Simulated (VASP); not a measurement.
# SrO (Fm-3m) in VASP: notebook

The runs below take SrO through single point, with r2SCAN.

All numbers are computed with VASP 6.6.1; they aren't measurements. Logs are shortened: lines on timing, memory, paths and dates and some standing lists are left out, and cuts for length are marked.

## 1. The cell of the first run

It takes space group Fm-3m (No. 225, cubic). Conventional cell: a = 5.108 Å, b = 5.108 Å, c = 5.108 Å, α = 90.00°, β = 90.00°, γ = 90.00°. Within 3.4 Å of Sr (site symmetry m-3m) lie 6 O at 2.55 Å. Within 3.4 Å of O (site symmetry m-3m) lie 6 Sr at 2.55 Å.

## 2. Single point, r2SCAN

Input file POSCAR:

```
SrO
1.0
    0.0000000000      2.5542000000      2.5542000000
    2.5542000000      0.0000000000      2.5542000000
    2.5542000000      2.5542000000      0.0000000000
Sr O
1 1
Direct
    0.0000000000      0.0000000000      0.0000000000
    0.5000000000      0.5000000000      0.5000000000
```

Input file INCAR.step1:

```
SYSTEM = SrO
  PREC = Accurate
  ENCUT = 660
  ISMEAR = 0
  SIGMA = 0.01
  LREAL = .False.
  LASPH = .True.
  NELM = 120
  NBANDS = 15
  GGA = PE
  ALGO = Normal
  EDIFF = 1E-5
  LWAVE = .True.
  LCHARG = .False.
  GGA_COMPAT = .False.
```

Input file INCAR.step2:

```
SYSTEM = SrO
  PREC = Accurate
  ENCUT = 660
  EDIFF = 1E-6
  ISMEAR = 0
  SIGMA = 0.01
  LREAL = .False.
  LASPH = .True.
  NELM = 120
  ALGO = Normal
  ISIF = 2
  LWAVE = .False.
  LCHARG = .False.
  METAGGA = R2SCAN
  LMIXTAU = .True.
  NBANDS = 15
  ISTART = 1
  GGA_COMPAT = .False.
```

Input file KPOINTS:

```
Automatic mesh
0
Gamma
  6 6 6
  0 0 0
```

Potentials or basis: VASP PAW PBE potentials, release 64 (Sr_sv, O).

Launch:

```console
$ cat potpaw_PBE.64/Sr_sv/POTCAR potpaw_PBE.64/O/POTCAR > POTCAR
$ cp INCAR.step1 INCAR
$ mpirun -np 1 vasp_std > vasp.out
$ cp INCAR.step2 INCAR
$ mpirun -np 1 vasp_std > vasp.out
```

OUTCAR:

```text
SYSTEM = SrO
   PREC = Accurate
   ENCUT = 660
   EDIFF = 1E-6
   ISMEAR = 0
   LREAL = .False.
   LASPH = .True.
   NELM = 120
   ISIF = 2
   METAGGA = R2SCAN
   ISTART = 1

 ion  position               nearest neighbor table
   1  0.000  0.000  0.000-   2 2.55   2 2.55   2 2.55   2 2.55   2 2.55   2 2.55
   2  0.500  0.500  0.500-   1 2.55   1 2.55   1 2.55   1 2.55   1 2.55   1 2.55

  LATTYP: Found a face centered cubic cell.
 ALAT       =     5.1084000000

  Lattice vectors:

 A1 = (   0.0000000000,   2.5542000000,   2.5542000000)
 A2 = (   2.5542000000,   0.0000000000,   2.5542000000)
 A3 = (   2.5542000000,   2.5542000000,   0.0000000000)

Analysis of symmetry for initial positions (statically):
=====================================================================
 Subroutine PRICEL returns:
 Original cell was already a primitive cell.

 Routine SETGRP: Setting up the symmetry group for a
 face centered cubic supercell.

 Subroutine GETGRP returns: Found 48 space group operations
 (whereof 48 operations were pure point group operations)
 out of a pool of 48 trial point group operations.

The static configuration has the point symmetry O_h .

Analysis of symmetry for dynamics (positions and initial velocities):
=====================================================================
 Subroutine PRICEL returns:
 Original cell was already a primitive cell.

 Routine SETGRP: Setting up the symmetry group for a
 face centered cubic supercell.

 Subroutine GETGRP returns: Found 48 space group operations
 (whereof 48 operations were pure point group operations)
 out of a pool of 48 trial point group operations.

The dynamic configuration has the point symmetry O_h .

 Subroutine INISYM returns: Found 48 space group operations
 (whereof 48 operations are pure point group operations),
 and found     1 'primitive' translations

----------------------------------------------------------------------------------------

                                     Primitive cell

  volume of cell :      33.3269

  direct lattice vectors                    reciprocal lattice vectors
     0.000000000  2.554200000  2.554200000    -0.195756010  0.195756010  0.195756010
     2.554200000  0.000000000  2.554200000     0.195756010 -0.195756010  0.195756010
     2.554200000  2.554200000  0.000000000     0.195756010  0.195756010 -0.195756010

  length of vectors
     3.612184281  3.612184281  3.612184281     0.339059355  0.339059355  0.339059355

  position of ions in fractional coordinates (direct lattice)
     0.000000000  0.000000000  0.000000000
     0.500000000  0.500000000  0.500000000

  ion indices of the primitive-cell ions
   primitive index   ion index
                 1           1
                 2           2

----------------------------------------------------------------------------------------

 KPOINTS: Automatic mesh

Automatic generation of k-mesh.
 Grid dimensions read from file:
 generate k-points for:    6    6    6

 Generating k-lattice:

  Cartesian coordinates                     Fractional coordinates (reciprocal lattice)
    -0.032626002  0.032626002  0.032626002     0.166666667  0.000000000  0.000000000
     0.032626002 -0.032626002  0.032626002     0.000000000  0.166666667  0.000000000
     0.032626002  0.032626002 -0.032626002     0.000000000  0.000000000  0.166666667

  Length of vectors
     0.056509892  0.056509892  0.056509892

  Shift w.r.t. Gamma in fractional coordinates (k-lattice)
     0.000000000  0.000000000  0.000000000

 Subroutine IBZKPT returns following result:
 ===========================================

 Found     16 irreducible k-points:

 Following reciprocal coordinates:
            Coordinates               Weight
  0.000000  0.000000  0.000000      1.000000
  0.166667  0.000000  0.000000      8.000000
  0.333333  0.000000  0.000000      8.000000
  0.500000  0.000000  0.000000      4.000000
  0.166667  0.166667  0.000000      6.000000
  0.333333  0.166667  0.000000     24.000000
[... 8 lines left out ...]
 -0.333333  0.333333  0.166667     24.000000
 -0.333333  0.500000  0.166667     12.000000
   k-points           NKPTS =     16   k-points in BZ     NKDIM =     16   number of bands    NBANDS=     15
   number of dos      NEDOS =    301   number of ions     NIONS =      2
   total plane-waves  NPLWV =  27000
   dimension x,y,z NGX =    30 NGY =   30 NGZ =   30
   dimension x,y,z NGXF=    60 NGYF=   60 NGZF=   60
   ions per type =               1   1
   NGX,Y,Z   is equivalent  to a cutoff of  13.81, 13.81, 13.81 a.u.
   NGXF,Y,Z  is equivalent  to a cutoff of  27.61, 27.61, 27.61 a.u.
 SYSTEM =  SrO
   PREC   = accura    normal or accurate (medium, high low for compatibility)
   ISTART =      1    job   : 0-new  1-cont  2-samecut
   ICHARG =      0    charge: 1-file 2-atom 10-const
   ISPIN  =      1    spin polarized calculation?
   LNONCOLLINEAR =      F non collinear calculations
   LSORBIT =      F    spin-orbit coupling
   LASPH  =      T    aspherical Exc in radial PAW
   ENCUT  =  660.0 eV  48.51 Ry    6.96 a.u.   7.57  7.57  7.57*2*pi/ulx,y,z
   NELM   =    120;   NELMIN=  2; NELMDL=  0     # of ELM steps
   EDIFF  = 0.1E-05   stopping-criterion for ELM
   LREAL  =      F    real-space projection
   EDIFFG = 0.1E-04   stopping-criterion for IOM
   NSW    =      0    number of steps for IOM
   IBRION =     -1    ionic relax: 0-MD 1-quasi-New 2-CG
   NFREE  =      0    steps in history (QN), initial steepest desc. (CG)
   ISIF   =      2    stress and relaxation
   ISYM   =      2    0-nonsym 1-usesym 2-fastsym
   POTIM  = 0.5000    time-step for ionic-motion
   TEBEG  =    0.0;   TEEND  =   0.0 temperature during run
   PSTRESS=    0.0 pullay stress
   NELECT =      16.0000    total number of electrons
   NUPDOWN=      -1.0000    fix difference up-down
   EMIN   =  10.00;   EMAX   =-10.00  energy-range for DOS
   EFERMI =   0.00;   METHOD = LEGACY
   ISMEAR =     0;   SIGMA  =   0.01  broadening in eV -4-tet -1-fermi 0-gaus
   EFERMI_NEDOS =   21; number of points for ismear=-14 and -15
   IALGO  =     38    algorithm
   IMIX   =      4    mixing-type and parameters
     AMIX     =   0.40;   BMIX     =  1.00
     AMIX_MAG =   1.60;   BMIX_MAG =  1.00
  volume/ion in A,a.u.               =      16.66       112.45
  Fermi-wavevector in a.u.,A,eV,Ry     =   1.281888  2.422416 22.357579  1.643236
  Thomas-Fermi vector in A             =   2.414231
   LORBIT       =      0    0 simple, 1 ext, 2 COOP (PROOUT), +10 PAW based schemes
   METAGGA = R2SCAN    functional components
   LHFCALC =     F    Hartree Fock is set to
   AEXX    =    0.0000 exact exchange contribution
   IVDW    =     0    specifies the selected vdW correction
   LEPSILON=     F    determine dielectric tensor
   LRPA    =     F    only Hartree local field effects (RPA)
 non-spin polarized calculation
 Gauss-broadening in eV      SIGMA  =   0.01
  energy-cutoff  :      660.00
  volume of cell :       33.33
 maximum number of plane-waves:      1303
   NGX = 15   NGY = 15   NGZ = 15

 number of electron      15.9999997 magnetization

 Free energy of the ion-electron system (eV)
  ---------------------------------------------------
  ext. energy  EPLUGINS =         0.00000000
  ---------------------------------------------------
  free energy    TOTEN  =       -27.04631625 eV

  energy without entropy =      -27.04631625  energy(sigma->0) =      -27.04631625

 E-fermi :   1.5354     XC(G=0): -10.6869

 val. band max:        1.4325221128   @ k =   0.0000   0.0000   0.0000
 cond. band min:       5.1662456463   @ k =   0.5000   0.5000   0.0000
 fundamental gap:      3.7337235335
 Fermi energy:         1.5354427676

 k-point     1 :       0.0000    0.0000    0.0000
  band No.  band energies     occupation
      1     -31.9675      2.00000
      2     -14.6187      2.00000
      3     -12.9694      2.00000
      4     -12.9694      2.00000
      5     -12.9694      2.00000
      6       1.4325      2.00000
      7       1.4325      2.00000
      8       1.4325      2.00000
      9       6.2437      0.00000
     10       8.2564      0.00000
     11       8.2564      0.00000
     12       8.2564      0.00000
     13      10.6225      0.00000
     14      10.6225      0.00000
     15      14.8388      0.00000

 k-point     2 :       0.1667    0.0000    0.0000
  band No.  band energies     occupation
      1     -31.9300      2.00000
      2     -15.0860      2.00000
      3     -12.9898      2.00000
      4     -12.9898      2.00000
      5     -12.5931      2.00000
      6       0.7377      2.00000
      7       1.0970      2.00000
      8       1.0970      2.00000
      9       7.3915      0.00000
     10       8.0411      0.00000
     11       8.8139      0.00000
     12       8.8139      0.00000
     13      11.3549      0.00000
     14      11.3549      0.00000
     15      16.5711      0.00000

 k-point     3 :       0.3333    0.0000    0.0000
  band No.  band energies     occupation
      1     -31.8536      2.00000
      2     -15.7457      2.00000
      3     -13.0297      2.00000
      4     -13.0297      2.00000
      5     -12.1162      2.00000
      6      -0.2931      2.00000
      7       0.5190      2.00000
      8       0.5190      2.00000
      9       8.2367      0.00000
     10       9.5617      0.00000
     11      10.1707      0.00000
     12      10.1707      0.00000
     13      12.9965      0.00000
     14      12.9965      0.00000
     15      18.3395      0.00000

 k-point     4 :       0.5000    0.0000    0.0000
  band No.  band energies     occupation
      1     -31.8148      2.00000
      2     -16.0165      2.00000
      3     -13.0492      2.00000
      4     -13.0492      2.00000
      5     -11.9370      2.00000
      6      -0.7210      2.00000
      7       0.2638      2.00000
      8       0.2638      2.00000
      9       8.6344      0.00000
     10      10.6813      0.00000
     11      11.0334      0.00000
     12      11.0334      0.00000
     13      14.3100      0.00000
     14      14.3100      0.00000
     15      17.5419      0.00000
[... 163 lines left out ...]
 k-point    14 :       0.5000    0.3333    0.1667
  band No.  band energies     occupation
      1     -31.8059      2.00000
      2     -15.4944      2.00000
      3     -13.4056      2.00000
      4     -13.2350      2.00000
      5     -12.4579      2.00000
      6       0.1070      2.00000
      7       0.5872      2.00000
      8       1.0918      2.00000
      9       7.0294      0.00000
     10       9.4410      0.00000
     11      11.0660      0.00000
     12      11.6142      0.00000
     13      13.1748      0.00000
     14      14.4924      0.00000
     15      17.0616      0.00000

 k-point    15 :      -0.3333    0.3333    0.1667
  band No.  band energies     occupation
      1     -31.7809      2.00000
      2     -15.4854      2.00000
      3     -13.5244      2.00000
      4     -13.3884      2.00000
      5     -12.4194      2.00000
      6       0.1041      2.00000
      7       0.7678      2.00000
      8       0.8361      2.00000
      9       8.2493      0.00000
     10       8.3839      0.00000
     11      11.2906      0.00000
     12      12.3171      0.00000
     13      13.8352      0.00000
     14      15.7375      0.00000
     15      16.1709      0.00000

 k-point    16 :      -0.3333    0.5000    0.1667
  band No.  band energies     occupation
      1     -31.7701      2.00000
      2     -15.0972      2.00000
      3     -13.8232      2.00000
      4     -13.5149      2.00000
      5     -12.6831      2.00000
      6       0.5412      2.00000
      7       1.0069      2.00000
      8       1.1215      2.00000
      9       6.6020      0.00000
     10       9.6968      0.00000
     11      10.7557      0.00000
     12      13.3196      0.00000
     13      13.3695      0.00000
     14      15.7622      0.00000
     15      15.9375      0.00000

------------------------ aborting loop because EDIFF is reached ----------------------------------------

  FORCE on cell =-STRESS in cart. coord.  units (eV):
  Direction    XX          YY          ZZ          XY          YZ          ZX
  --------------------------------------------------------------------------------------
  -------------------------------------------------------------------------------------
  Total        0.7256782      0.7256782      0.7256782      0.0000000     -0.0000000      0.0000000
  in kB       34.8867042     34.8867042     34.8867042      0.0000000     -0.0000000      0.0000000
  external PRESSURE =      34.8867042 kB  Pullay stress =       0.0000000 kB

 VOLUME and BASIS-vectors are now :
 -----------------------------------------------------------------------------
  energy-cutoff  :      660.00
  volume of cell :       33.33
      direct lattice vectors                 reciprocal lattice vectors
     0.000000000  2.554200000  2.554200000    -0.195756010  0.195756010  0.195756010
     2.554200000  0.000000000  2.554200000     0.195756010 -0.195756010  0.195756010
     2.554200000  2.554200000  0.000000000     0.195756010  0.195756010 -0.195756010

 POSITION                                       TOTAL-FORCE (eV/Angst)
 -----------------------------------------------------------------------------------
      0.00000      0.00000      0.00000         0.000000     -0.000000     -0.000000
      2.55420      2.55420      2.55420        -0.000000      0.000000      0.000000
 -----------------------------------------------------------------------------------
    total drift:                                0.000000      0.000000      0.000000

  FREE ENERGIE OF THE ION-ELECTRON SYSTEM (eV)
  ---------------------------------------------------
  free  energy   TOTEN  =       -27.0463162493 eV

  energy  without entropy=      -27.0463162493  energy(sigma->0) =      -27.04631625
```

Run time: 44 s. Hardware: 1 thread of Intel Xeon (Emerald Rapids), shared host; peak memory 0.18 GiB.

What came out:

* Free energy: -27.0463 eV
* Pressure: 3.5 GPa
* Band gap on the k mesh: 3.73 eV (least direct gap 3.81 eV)

Caveat: the cell stands under pressure; the PAW data sets were made with another functional, which shifts forces and pressure a little.

## 3. Single point, r2SCAN (strained cell)

POSCAR is that of step 2.

Input file INCAR.step1:

```
SYSTEM = SrO
PREC = Accurate
ENCUT = 660
ISMEAR = 0
SIGMA = 0.02
LREAL = .FALSE.
LASPH = .TRUE.
NELM = 120
NBANDS = 15
GGA = PE
ALGO = Normal
EDIFF = 1E-5
LWAVE = .TRUE.
LCHARG = .FALSE.
GGA_COMPAT = .FALSE.
```

Input file INCAR.step2:

```
SYSTEM = SrO
PREC = Accurate
ENCUT = 660
EDIFF = 1E-6
ISMEAR = 0
SIGMA = 0.02
LREAL = .FALSE.
LASPH = .TRUE.
NELM = 120
ALGO = Normal
ISIF = 2
LWAVE = .FALSE.
LCHARG = .TRUE.
METAGGA = R2SCAN
LMIXTAU = .TRUE.
LELF = .TRUE.
LVHAR = .TRUE.
NBANDS = 15
ISTART = 1
GGA_COMPAT = .FALSE.
```

Input file KPOINTS:

```
regular mesh
0
G
  6 6 6
  0 0 0
```

Potentials or basis: VASP PAW PBE potentials, release 64 (Sr_sv, O).

Launch:

```console
$ cat potpaw_PBE.64/Sr_sv/POTCAR potpaw_PBE.64/O/POTCAR > POTCAR
$ cp INCAR.step1 INCAR
$ mpirun -np 1 vasp_std > vasp.out
$ cp INCAR.step2 INCAR
$ mpirun -np 1 vasp_std > vasp.out
```

It took 37 s on 1 thread of Intel Xeon 8481C, shared host; peak memory 0.18 GiB.

The run converged. Its results:

```yaml
Free_energy: -27.0463 eV
Pressure: 3.5 GPa
Band_gap_on_the_k_mesh: 3.73 eV (least direct gap 3.81 eV)
```

Levels at points of the mesh, in eV from the valence-band top:
```tsv
k point	band 6	band 7	band 8	band 9	band 10	band 11
(0.00, 0.00, 0.00)	0.00	0.00	0.00	4.81	6.82	6.82
(0.50, 0.00, 0.00)	-2.15	-1.17	-1.17	7.20	9.25	9.60
(0.50, 0.50, 0.00)	-0.39	-0.07	-0.07	3.73	8.68	11.05
```

Caveat: the cell differs from its parent crystal (strained cell); the cell stands under pressure; the PAW data sets were made with another functional, which shifts forces and pressure a little. A k mesh can miss the band edges.
